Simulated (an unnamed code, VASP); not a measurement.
**Zr4Cl: VASP beside the unnamed code**

```
Zr Cl
1.0
    -2.56652    2.56652    4.12556
     2.56652   -2.56652    4.12556
     2.56652    2.56652   -4.12556
Zr Cl
4 1
Cartesian
  0.0000 0.0000 5.7733
  0.0000 2.5665 0.0000
  2.5665 0.0000 0.0000
  0.0000 0.0000 2.4778
  0.0000 0.0000 0.0000
```

Change from the starting cell: species swapped into the PbF4 type (I4/mmm, No. 139).

Alike in both runs: functional PBE; k mesh 10 × 10 × 10; occupations gaussian, width 0.1 eV; no spin polarisation.

The unnamed code relaxed the structure, and its values are those at the end. VASP's run is a single point on that final structure, the one shown.

|  | VASP | unnamed code |
| --- | --- | --- |
| version | VASP 6.6.1 | unnamed code |
| potentials or method | VASP PAW PBE potentials, release 64 (Zr_sv, Cl) | scalar-relativistic, plane waves, PAW |
| plane-wave cutoff (eV) | 520 | 420 |
| valence electrons in the cell | 55 | 55 |

|  | VASP | unnamed code | unnamed code less VASP |
| --- | --- | --- | --- |
| gap on the k mesh at the Fermi level (eV) | none | none | - |
| pressure (GPa) | 0.1 | 0.0 | -0.11 |
| rms of the force components (eV/Å) | 0.010 | 0.001 | -0.0098 |

A gap of «none» marks a metal or a gap that the smearing closes. With one functional, cell and mesh, what is left measures potentials, basis and numerics.

Time and hardware:

|  | VASP | unnamed code |
| --- | --- | --- |
| wall time | not given | 60 s |
| run on | 1 core | 1 thread |
| processor | virtual AMD Turin | Intel Xeon Platinum 8488C (Sapphire Rapids) |
| launch command | `mpirun -np 1 vasp_std > vasp.out` | `dft run input.yaml --threads 1 --pin off --max-ram 2560MiB --backend cpu --events-out ev --progress --plain --runs-dir out` |

Each time is that of a single run on a host shared with other jobs, which can slow it. The unnamed code's time covers its whole relaxation, of 4 steps. The unnamed code was a development build.
